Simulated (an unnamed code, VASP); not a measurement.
**One calculation of TiO2, two programs**

```
Ti O
1.0
     2.68476   -2.68476   -0.01965
     2.68476    2.68476   -0.01965
    -2.64856    0.00000    4.72885
Ti O
2 4
Direct
  0.12499 0.87501 0.25000
  0.87501 0.12499 0.75000
  0.33113 0.08113 0.66227
  0.66887 0.91887 0.33773
  0.91887 0.66887 0.83773
  0.08113 0.33113 0.16227
```

Change from the starting cell: strain +0.000 along x and y, -0.025 along z, atoms carried along.

Alike in both runs: task single point; functional r2SCAN; k mesh 6 × 6 × 6; occupations gaussian, width 0.05 eV; no spin polarisation; Hubbard terms Ti d U = 4.0 eV.

```csv
,VASP,unnamed code
version,VASP 6.6.1,unnamed code
potentials or method,"VASP PAW PBE potentials, release 64 (Ti_sv, O)","scalar-relativistic, plane waves, PAW"
plane-wave cutoff (eV),520,500
valence electrons in the cell,48,48
```

|  | VASP | unnamed code | unnamed code less VASP |
| --- | --- | --- | --- |
| gap on the k mesh at the Fermi level (eV) | 3.31 | 3.24 | -0.067 |
| least direct gap on the mesh (eV) | 3.60 | 3.51 | -0.086 |
| pressure (GPa) | 11.9 | 6.4 | -5.42 |
| traceless stress, the component that is largest in VASP (GPa) | 5.37 | 5.50 | +0.132 |
| rms of the force components (eV/Å) | 0.358 | 0.257 | -0.1012 |

VASP's potentials were made for PBE, not for r2SCAN. The programs project onto different local orbitals, so the same U acts differently, and such runs can settle in different states. Atom by atom the forces differ by 0.101 eV/Å (rms over components).

Cost of the runs:

- unnamed code: 15 s of wall time on 2 threads of an Arm Neoverse V2, started by `dft run input.yaml --threads 2 --pin off --max-ram 5120MiB --backend cpu --events-out ev --progress --plain --runs-dir out`.

Each run was timed once on a shared host, so it is rough. A time includes anything else that the run computed. The unnamed code was a development build.
